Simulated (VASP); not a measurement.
Runs of VASP 6.6.1 on GaSb. The structure is that of space group F-43m (No. 216), or close to it. The cells are those of the table. 

```csv
task,cell,k mesh,smearing,gap on the mesh (eV),pressure (GPa),relaxed volume (Å³/atom)
single point,"a = 4.395 Å, angles 60.0°, 2 atoms",10 × 10 × 10,gaussian 0.01 eV,none,0.0,-
relaxation of cell and atoms,"relaxed from a = 4.395 Å, angles 60.0°, 2 atoms",10 × 10 × 10,gaussian 0.1 eV,none,0.0,30.04
single point,"a = 4.311 Å, angles 60.0°, 2 atoms",6 × 6 × 6,gaussian 0.1 eV,0.11,(a),-
relaxation of cell and atoms,"relaxed from a = 4.311 Å, angles 60.0°, 2 atoms",8 × 8 × 8,gaussian 0.01 eV,none,0.0,30.04
```

Alike in all rows: level PBE; potentials or basis VASP PAW PBE potentials, release 64 (Ga_d, Sb); no spin polarisation; cutoff (eV) 500.

Fill in the values left out.

(a) 3.0.

Caveats: semilocal functionals underestimate gaps, and a narrow one can read as zero; spin-orbit coupling is left out, which moves the levels of the heavy elements; the cell stands under pressure (at least some runs).

A k mesh can miss the band edges, and the runs leave out spin-orbit coupling on Ga, Sb.

A gap of «none» marks levels without a gap at the run's occupations.

Wall-clock times with 2 atoms in the input: PBE single point (2 runs), 13 to 46 s each; PBE cell relaxation (2 runs), 66 s to 2.4 min each. They ran on one MPI rank of Intel Xeon 8481C. Launch command: `mpirun -np 1 vasp_std > vasp.out`. Each time covers all that its run computed. The hosts were shared, so the times are rough.
